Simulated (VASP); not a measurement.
# Si in VASP: single point with PBEsol

Aim: the single point of Si with PBEsol.

Everything below comes from runs of VASP 6.6.1. Logs are shortened: lines on timing, memory, paths and dates and some standing lists are left out, and cuts for length are marked.

## 1. The cell of the first run

The cell holds a slab with vacuum, 9 atoms: a = 3.842 Å, b = 5.433 Å, c = 24.763 Å, α = 90.00°, β = 90.00°, γ = 90.00°.

## 2. Single point, PBEsol, collinear spin

Contents of INCAR:

```
PREC     = Accurate       # precision mode
ENCUT    = 520            # plane-wave cutoff, eV
EDIFF    = 1E-6           # SCF threshold, eV
ISMEAR   = 0              # smearing method
SIGMA    = 0.05           # smearing width, eV
LREAL    = False          # projectors in reciprocal space
LASPH    = True           # aspherical terms in the spheres
NELM     = 150            # most SCF steps
ALGO     = Normal         # electronic algorithm
ISIF     = 2              # what is computed and relaxed
LWAVE    = False          # write WAVECAR
LCHARG   = False          # write CHGCAR
ISPIN    = 2              # spin polarisation
MAGMOM   = 0 0 0 0 0 0 0 0 2 # initial moments
LORBIT   = 11             # projections on sites
LDIPOL   = True         
IDIPOL   = 3            
DIPOL    = 0.5 0.5 0.480
GGA      = PS             # functional
NBANDS   = 32             # bands
KPAR     = 4
```

Contents of KPOINTS:

```
regular mesh
0
Gamma
  8 6 1
```

Contents of POSCAR:

```
Si
1.0
    3.8417168286      0.0000000000      0.0000000000
    0.0000000000      5.4330080418      0.0000000000
    0.0000000000      0.0000000000     24.7625752429
Si
9
Direct
    0.5000000000      0.0000000000      0.3432599363
    0.0000000000      0.2500000000      0.3432599363
    0.0000000000      0.5000000000      0.4208309642
    0.5000000000      0.7500000000      0.4208309642
    0.5000000000      0.0000212132      0.4995610664
    0.0000000000      0.2497709062      0.4975766359
    0.0000000000      0.5084710942      0.5731606792
    0.5000000000      0.8128557007      0.5865206242
    0.5000000000      0.4219085052      0.6327831192
```

Potentials or basis: VASP PAW PBE potentials, release 64 (Si).

Launch:

```sh
cat potpaw_PBE.64/Si/POTCAR > POTCAR
mpirun -np 4 vasp_std > vasp.out
```

OUTCAR:

```text
PREC = Accurate
   ENCUT = 520
   EDIFF = 1E-6
   ISMEAR = 0
   LREAL = False
   LASPH = True
   NELM = 150
   ISIF = 2
   ISPIN = 2
   LORBIT = 11
   GGA = PS

 ion  position               nearest neighbor table
   1  0.500  0.000  0.343-   2 2.35   2 2.35   4 2.35
   2  0.000  0.250  0.343-   1 2.35   1 2.35   3 2.35
   3  0.000  0.500  0.421-   6 2.34   4 2.35   4 2.35   2 2.35
   4  0.500  0.750  0.421-   3 2.35   3 2.35   1 2.35   5 2.38
   5  0.500  0.000  0.500-   6 2.35   6 2.35   4 2.38   8 2.38
   6  0.000  0.250  0.498-   3 2.34   7 2.34   5 2.35   5 2.35
   7  0.000  0.508  0.573-   6 2.34   9 2.47   9 2.47   8 2.56   8 2.56
   8  0.500  0.813  0.587-   5 2.38   9 2.41   7 2.56   7 2.56
   9  0.500  0.422  0.633-   8 2.41   7 2.47   7 2.47

  LATTYP: Found a simple orthorhombic cell.
 ALAT       =     3.8417168286
 B/A-ratio  =     1.4142135624
 C/A-ratio  =     6.4457054873

  Lattice vectors:

 A1 = (   3.8417168286,   0.0000000000,   0.0000000000)
 A2 = (   0.0000000000,   5.4330080418,   0.0000000000)
 A3 = (   0.0000000000,   0.0000000000,  24.7625752429)

Analysis of symmetry for initial positions (statically):
=====================================================================
 Subroutine PRICEL returns:
 Original cell was already a primitive cell.

 Routine SETGRP: Setting up the symmetry group for a
 simple orthorhombic supercell.

 Subroutine GETGRP returns: Found  2 space group operations
 (whereof  2 operations were pure point group operations)
 out of a pool of  8 trial point group operations.

The static configuration has the point symmetry C_1h.

Analysis of symmetry for dynamics (positions and initial velocities):
=====================================================================
 Subroutine PRICEL returns:
 Original cell was already a primitive cell.

 Routine SETGRP: Setting up the symmetry group for a
 simple orthorhombic supercell.

 Subroutine GETGRP returns: Found  2 space group operations
 (whereof  2 operations were pure point group operations)
 out of a pool of  8 trial point group operations.

The dynamic configuration has the point symmetry C_1h.

Analysis of structural, dynamic, and magnetic symmetry:
=====================================================================
 Subroutine PRICEL returns:
 Original cell was already a primitive cell.

 Routine SETGRP: Setting up the symmetry group for a
 simple orthorhombic supercell.

 Subroutine GETGRP returns: Found  2 space group operations
 (whereof  2 operations were pure point group operations)
 out of a pool of  8 trial point group operations.

The overall configuration has the point symmetry C_1h.

 Subroutine INISYM returns: Found  2 space group operations
 (whereof  2 operations are pure point group operations),
 and found     1 'primitive' translations

----------------------------------------------------------------------------------------

                                     Primitive cell

  volume of cell :     516.8464

  direct lattice vectors                    reciprocal lattice vectors
     3.841716829  0.000000000  0.000000000     0.260300289  0.000000000  0.000000000
     0.000000000  5.433008042  0.000000000     0.000000000  0.184060099  0.000000000
     0.000000000  0.000000000 24.762575243     0.000000000  0.000000000  0.040383522

  length of vectors
     3.841716829  5.433008042 24.762575243     0.260300289  0.184060099  0.040383522

  position of ions in fractional coordinates (direct lattice)
     0.500000000  0.000000000  0.343259936
     0.000000000  0.250000000  0.343259936
     0.000000000  0.500000000  0.420830964
     0.500000000  0.750000000  0.420830964
     0.500000000  0.000021213  0.499561066
     0.000000000  0.249770906  0.497576636
     0.000000000  0.508471094  0.573160679
     0.500000000  0.812855701  0.586520624
     0.500000000  0.421908505  0.632783119

  ion indices of the primitive-cell ions
   primitive index   ion index
                 1           1
                 2           2
                 3           3
                 4           4
                 5           5
[... 65 lines left out ...]
   ISPIN  =      2    spin polarized calculation?
   LNONCOLLINEAR =      F non collinear calculations
   LSORBIT =      F    spin-orbit coupling
   LASPH  =      T    aspherical Exc in radial PAW
   ENCUT  =  520.0 eV  38.22 Ry    6.18 a.u.   7.14 10.10 46.04*2*pi/ulx,y,z
   NELM   =    150;   NELMIN=  2; NELMDL= -5     # of ELM steps
   EDIFF  = 0.1E-05   stopping-criterion for ELM
   LREAL  =      F    real-space projection
   EDIFFG = 0.1E-04   stopping-criterion for IOM
   NSW    =      0    number of steps for IOM
   IBRION =     -1    ionic relax: 0-MD 1-quasi-New 2-CG
   NFREE  =      0    steps in history (QN), initial steepest desc. (CG)
   ISIF   =      2    stress and relaxation
   ISYM   =      2    0-nonsym 1-usesym 2-fastsym
   POTIM  = 0.5000    time-step for ionic-motion
   TEBEG  =    0.0;   TEEND  =   0.0 temperature during run
   PSTRESS=    0.0 pullay stress
   NELECT =      36.0000    total number of electrons
   NUPDOWN=      -1.0000    fix difference up-down
   EMIN   =  10.00;   EMAX   =-10.00  energy-range for DOS
   EFERMI =   0.00;   METHOD = LEGACY
   ISMEAR =     0;   SIGMA  =   0.05  broadening in eV -4-tet -1-fermi 0-gaus
   EFERMI_NEDOS =   21; number of points for ismear=-14 and -15
   IALGO  =     38    algorithm
   IMIX   =      4    mixing-type and parameters
     AMIX     =   0.40;   BMIX     =  1.00
     AMIX_MAG =   1.60;   BMIX_MAG =  1.00
  volume/ion in A,a.u.               =      57.43       387.54
  Fermi-wavevector in a.u.,A,eV,Ry     =   0.673579  1.272880  6.173080  0.453709
  Thomas-Fermi vector in A             =   1.750041
   LORBIT       =     11    0 simple, 1 ext, 2 COOP (PROOUT), +10 PAW based schemes
   GGA     = PS    functional components
   LHFCALC =     F    Hartree Fock is set to
   AEXX    =    0.0000 exact exchange contribution
   IVDW    =     0    specifies the selected vdW correction
   LEPSILON=     F    determine dielectric tensor
   LRPA    =     F    only Hartree local field effects (RPA)
 spin polarized calculation
 Gauss-broadening in eV      SIGMA  =   0.05
  energy-cutoff  :      520.00
  volume of cell :      516.85
 maximum number of plane-waves:     13978
 NGX is ok and might be reduce to    30

 dipolmoment           0.000000      0.000000      0.399382 electrons x Angstroem

 number of electron      35.9999999 magnetization       0.5005510

 dipolmoment           0.000000      0.000000     -0.002689 electrons x Angstroem

 Free energy of the ion-electron system (eV)
  ---------------------------------------------------
  ext. energy  EPLUGINS =         0.00000000
  ---------------------------------------------------
  free energy    TOTEN  =       -46.59956088 eV

  energy without entropy =      -46.59442186  energy(sigma->0) =      -46.59699137

 E-fermi :  -1.0869     XC(G=0):  -4.0327

 val. band max:       -1.0968696541   @ k =   0.2500   0.1667   0.0000
 cond. band min:      -1.0689135131   @ k =   0.1250   0.3333   0.0000
 fundamental gap:      0.0279561411
 Fermi energy:        -1.0868591216

 spin component 1

 k-point     1 :       0.0000    0.0000    0.0000
  band No.  band energies     occupation
      1     -12.8851      1.00000
      2     -12.0530      1.00000
      3     -10.6843      1.00000
      4      -9.3399      1.00000
      5      -8.5765      1.00000
      6      -7.4442      1.00000
[... 649 lines left out ...]
     29       3.0551      0.00000
     30       3.2612      0.00000
 Fermi energy:        -1.0868591216

 spin component 2

 k-point     1 :       0.0000    0.0000    0.0000
  band No.  band energies     occupation
      1     -12.8583      1.00000
      2     -12.0097      1.00000
      3     -10.6308      1.00000
      4      -9.2893      1.00000
      5      -8.5365      1.00000
      6      -7.3973      1.00000
[... 649 lines left out ...]
     29       3.0989      0.00000
     30       3.3310      0.00000
 [bands above 30 left out]

------------------------ aborting loop because EDIFF is reached ----------------------------------------

 vacuum level on the upper side and lower side of the slab       (xc-potential included)        -0.155        -0.134

  FORCE on cell =-STRESS in cart. coord.  units (eV):
  Direction    XX          YY          ZZ          XY          YZ          ZX
  --------------------------------------------------------------------------------------
  -------------------------------------------------------------------------------------
  Total       -5.0196400     -4.1166156     -0.7369284      0.0000000      0.1977080      0.0000000
  in kB      -15.5604320    -12.7611377     -2.2844118      0.0000000      0.6128771      0.0000000
  external PRESSURE =     -10.2019938 kB  Pullay stress =       0.0000000 kB

 VOLUME and BASIS-vectors are now :
 -----------------------------------------------------------------------------
  energy-cutoff  :      520.00
  volume of cell :      516.85
      direct lattice vectors                 reciprocal lattice vectors
     3.841716829  0.000000000  0.000000000     0.260300289  0.000000000  0.000000000
     0.000000000  5.433008042  0.000000000     0.000000000  0.184060099  0.000000000
     0.000000000  0.000000000 24.762575243     0.000000000  0.000000000  0.040383522

 POSITION                                       TOTAL-FORCE (eV/Angst)
 -----------------------------------------------------------------------------------
      1.92086      0.00000      8.50000         0.000000      0.481878      0.146555
      0.00000      1.35825      8.50000         0.000000     -0.561236      0.249485
      0.00000      2.71650     10.42086         0.000000      0.040207     -0.327849
      1.92086      4.07476     10.42086         0.000000      0.037195     -0.085246
      1.92086      0.00012     12.37042         0.000000     -0.010793      0.012578
      0.00000      1.35701     12.32128         0.000000     -0.002309     -0.001323
      0.00000      2.76253     14.19293         0.000000      0.009624      0.005729
      1.92086      4.41625     14.52376         0.000000     -0.005043      0.006157
      1.92086      2.29223     15.66934         0.000000      0.010478     -0.006086
 -----------------------------------------------------------------------------------
    total drift:                               -0.000000     -0.000059     -0.000080

  FREE ENERGIE OF THE ION-ELECTRON SYSTEM (eV)
  ---------------------------------------------------
  free  energy   TOTEN  =       -46.5995608808 eV

  energy  without entropy=      -46.5944218589  energy(sigma->0) =      -46.59699137

 vacuum level on the upper side and lower side of the slab         3.618         3.641

 total charge

# of ion       s       p       d       tot
------------------------------------------
    1        0.798   0.838   0.000   1.636
    2        0.794   0.836   0.000   1.629
    3        0.766   0.909   0.000   1.675
    4        0.769   0.900   0.000   1.669
    5        0.768   0.894   0.000   1.662
    6        0.762   0.926   0.000   1.688
    7        0.759   0.860   0.000   1.619
    8        0.826   0.771   0.000   1.596
    9        0.889   0.685   0.000   1.574
--------------------------------------------------
tot          7.131   7.618   0.000  14.748

 magnetization (x)

# of ion       s       p       d       tot
------------------------------------------
    1       -0.008  -0.046   0.000  -0.054
    2        0.025   0.127   0.000   0.152
    3        0.000   0.004   0.000   0.005
    4        0.005   0.009   0.000   0.014
    5        0.001  -0.001   0.000   0.001
    6        0.003   0.010   0.000   0.012
    7        0.000   0.006   0.000   0.007
    8        0.003   0.004   0.000   0.007
    9        0.002   0.026   0.000   0.029
--------------------------------------------------
tot          0.032   0.140   0.000   0.172
```

It took 4.4 min on 4 MPI ranks of Intel Xeon 6975P-C (Granite Rapids), shared host; peak memory 0.96 GiB.

Results:

```
Free energy                                           : -46.5996 eV
Largest force                                         : 0.614 eV/Å
Net moment                                            : 0.50 μB per cell
Site moments                                          : Si -0.05, +0.15, +0.01, +0.00, +0.03 (each value once) μB
Valence electrons inside the program's atomic spheres : Si 1.64, 1.63, 1.68, 1.67, 1.66, 1.69, 1.62, 1.60, 1.57
```

Forces on the atoms (eV/Å):
```
Si   0.000  0.482  0.147
Si   0.000 -0.561  0.249
Si   0.000  0.040 -0.328
Si   0.000  0.037 -0.085
Si   0.000 -0.011  0.013
Si   0.000 -0.002 -0.001
Si   0.000  0.010  0.006
Si   0.000 -0.005  0.006
Si   0.000  0.010 -0.006
```

Caveat: a moment this small can come from the mesh or the smearing; the PAW data sets were made with another functional, which shifts forces and pressure a little.
